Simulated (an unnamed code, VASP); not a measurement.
## Se: VASP beside the unnamed code

```xyz
3
Lattice="3.9717 0.0000 0.0000 -1.9858 3.4396 0.0000 0.0000 0.0000 4.6568" Properties=species:S:1:pos:R:3 pbc="T T T"
Se    1.0369    0.0000    1.5523
Se   -0.5185    0.8980    3.1045
Se    1.4674    2.5416    0.0000
```

Alike in both runs: task single point; functional PBEsol; dispersion D3(BJ); k mesh 12 × 12 × 8; occupations gaussian, width 0.03 eV; no spin polarisation.

```csv
,VASP,unnamed code
version,VASP 6.6.1,unnamed code
potentials or method,"VASP PAW PBE potentials, release 64 (Se)","scalar-relativistic, plane waves, PAW"
plane-wave cutoff (eV),520,420
valence electrons in the cell,18,48
```

VASP gave:

* gap on the k mesh at the Fermi level (eV): none
* pressure (GPa): 8.0
* traceless stress, the component that is largest in VASP (GPa): 4.51
* rms of the force components (eV/Å): 0.340

**Question.** Which values does the unnamed code return?

**Answer.** gap on the k mesh at the Fermi level (eV): none; pressure (GPa): 7.7; traceless stress, the component that is largest in VASP (GPa): 4.44; rms of the force components (eV/Å): 0.312.

VASP's potentials were made for PBE, not for PBEsol. Atom by atom the forces differ by 0.028 eV/Å (rms over components). A gap of «none» marks a metal or a gap that the smearing closes. VASP's potentials hold 18 valence electrons a cell and the unnamed code's 48, so a difference there can come from the potentials and not from the codes.

Cost of the runs:

|  | VASP | unnamed code |
| --- | --- | --- |
| wall time | not given | 8.7 s |
| run on | 1 core | 1 thread |
| processor | AMD EPYC 9R45 (Zen 5) | Intel Xeon 6975P-C (Granite Rapids) |
| launch command | `mpirun -np 1 vasp_std > vasp.out` | `dft run input.yaml --threads 1 --pin off --max-ram 2048MiB --backend cpu --events-out ev --progress --plain --runs-dir out` |

Each run was timed once on a host shared with other jobs, which can slow it. A run may also have computed things that aren't shown. The unnamed code was a development build. These times show the scale of the cost.
